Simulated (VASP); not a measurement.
Wanted: the native input for a VASP 6.6.1 run.

```
Task                   : single point
Functional             : LDA
Potentials or basis    : VASP PAW LDA potentials, release 64 (Ti_sv, N_h)
Cutoff                 : 1330 eV
k mesh                 : 18 × 18 × 18
Occupations            : gaussian, width 0.1 eV
Spin                   : no spin polarisation
Dipole correction      : no
Further INCAR settings : ALGO = Normal; EDIFF = 1e-06; NBANDS = 16
```

The structure of TiN lies in POSCAR:

```
TiN
1.0
    0.0000000000      2.0858858464      2.0858858464
    2.0858858464      0.0000000000      2.0858858464
    2.0858858464      2.0858858464      0.0000000000
Ti N
1 1
Direct
    0.0000000000      0.0000000000      0.0000000000
    0.5000000000      0.5000000000      0.5000000000
```

One way to write it, as run:

INCAR

```
SYSTEM = TiN
PREC = Accurate
ENCUT = 1330
EDIFF = 1E-6
ISMEAR = 0
SIGMA = 0.1
LREAL = .False.
LASPH = .True.
NELM = 120
ALGO = Normal
ISIF = 2
LWAVE = .False.
LCHARG = .False.
NBANDS = 16
GGA_COMPAT = .False.
```

KPOINTS

```
Automatic mesh
0
Gamma
  18 18 18
  0 0 0
```

Potentials or basis: VASP PAW LDA potentials, release 64 (Ti_sv, N_h).

Run with:

```bash
$ cat potpaw_LDA.64/Ti_sv/POTCAR potpaw_LDA.64/N_h/POTCAR > POTCAR
$ mpirun -np 1 vasp_std > vasp.out
```

Results of the run:

```yaml
Pressure: 0.9 GPa
Band_gap_on_the_k_mesh: zero (an odd number of electrons rules out a gap without spin polarisation)
```

Caveat: an odd number of electrons without spin polarisation forces a metal; a magnetic or distorted state may lie lower.

Run time: 3.8 min on 1 thread of Intel(R) Xeon(R) Platinum 8259CL CPU @ 2.50GHz (Skylake/Cascade Lake), with other jobs on the host, peak memory 0.35 GiB.
